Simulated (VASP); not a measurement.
A run of VASP 6.6.1 is set up as follows.

INCAR

```
SYSTEM = La
  PREC = Accurate
  ENCUT = 520
  EDIFF = 1E-6
  ISMEAR = 0
  SIGMA = 0.1
  LREAL = .False.
  LASPH = .True.
  NELM = 100
  ALGO = Normal
  ISIF = 2
  LWAVE = .False.
  LCHARG = .False.
  GGA = RP
  NBANDS = 30
```

Contents of KPOINTS:

```
regular mesh
0
Gamma
  6 6 2
  0 0 0
```

Contents of POSCAR:

```
La
1.0
    3.8321469798      0.0000000000      0.0000000000
   -1.9160734899      3.3187366356      0.0000000000
    0.0000000000      0.0000000000     12.3465963993
La
4
Direct
    0.0000000000      0.0000000000      0.0000000000
    0.0000000000      0.0000000000      0.5000000000
    0.3333333333      0.6666666667      0.7500000000
    0.6666666667      0.3333333333      0.2500000000
```

Potentials or basis: VASP PAW PBE potentials, release 64 (La).

Command:

```bash
$ cat potpaw_PBE.64/La/POTCAR > POTCAR
$ mpirun -np 1 vasp_std > vasp.out
```

Predict the band gap on the k mesh.

zero (bands 22 and 23 overlap by 0.99 eV).

What does it give for the pressure?

0.0 GPa.

Caveat: the PAW data sets were made with another functional, which shifts forces and pressure a little; spin-orbit coupling is left out, which moves the levels of the heavy elements.

Cost: the RPBE single point behind this (4 atoms in its input) took 1.7 min of wall time on one MPI rank of AMD EPYC 7R13 (Zen 3). The host was shared with other jobs, which can slow a run.
